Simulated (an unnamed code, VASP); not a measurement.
# CsCl: VASP beside the unnamed code

The input INCAR:

```
SYSTEM = CsCl
  PREC = Accurate
  ENCUT = 500
  EDIFF = 1E-6
  ISMEAR = 0
  SIGMA = 0.1
  LREAL = .False.
  LASPH = .True.
  NELM = 120
  ALGO = Normal
  ISIF = 2
  LWAVE = .False.
  LCHARG = .False.
  GGA = PE
  NBANDS = 15
  GGA_COMPAT = .False.
```

Contents of KPOINTS:

```
Automatic mesh
0
Gamma
  1 1 1
  0 0 0
```

Contents of POSCAR:

```
CsCl
1.0
    0.0000000000      3.5065508129      3.5065508129
    3.5065508129      0.0000000000      3.5065508129
    3.5065508129      3.5065508129      0.0000000000
Cs Cl
1 1
Direct
    0.0000000000      0.0000000000      0.0000000000
    0.5000000000      0.5000000000      0.5000000000
```

Input for the unnamed code:

```yaml
crystal:
  lattice:
    - [0.0, 3.5065508129, 3.5065508129]
    - [3.5065508129, 0.0, 3.5065508129]
    - [3.5065508129, 3.5065508129, 0.0]
  atoms:
    - { symbol: Cs, position: [0.0, 0.0, 0.0] }
    - { symbol: Cl, position: [0.5, 0.5, 0.5] }
basis:
  ecutwfc: 420
kpoints:
  mp_grid: { grid: [1, 1, 1] }
hamiltonian:
  xc: pbe
scf:
  occupations: { method: gaussian, width: 0.1 }
output:
  forces: true
  stress: true
  eigenvalues: true
```

Alike in both runs: task single point; functional PBE; k mesh 1 × 1 × 1; occupations gaussian, width 0.1 eV; no spin polarisation.

|  | VASP | unnamed code |
| --- | --- | --- |
| version | VASP 6.6.1 | unnamed code |
| potentials or method | VASP PAW PBE potentials, release 64 (Cs_sv, Cl), cutoff 500 eV | scalar-relativistic, plane waves, PAW |
| valence electrons in the cell | 16 | 16 |

|  | VASP | unnamed code | unnamed code less VASP |
| --- | --- | --- | --- |
| gap on the k mesh at the Fermi level (eV) | 4.25 | 4.28 | +0.038 |
| least direct gap on the mesh (eV) | 4.25 | 4.28 | +0.038 |
| pressure (GPa) | 8.0 | 7.8 | -0.24 |

The functional is the same, so the differences come from potentials, cutoffs and numerics.

The k mesh is coarse, so the values compare programs but aren't converged. Neither program's run includes spin-orbit coupling.

How long it took:

|  | VASP | unnamed code |
| --- | --- | --- |
| wall time | not given | 1.6 s |
| run on | 1 core | 1 thread |
| processor | Intel Xeon 6975P-C (Granite Rapids) | not recorded |
| launch command | `mpirun -np 1 vasp_gam > vasp.out` | `dft run input.yaml --threads 1 --pin off --max-ram 1331MiB --backend cpu --events-out ev --progress --plain --runs-dir out` |

Each run was timed once on a shared host, so it is rough. A time includes anything else that the run computed. The unnamed code was a development build.
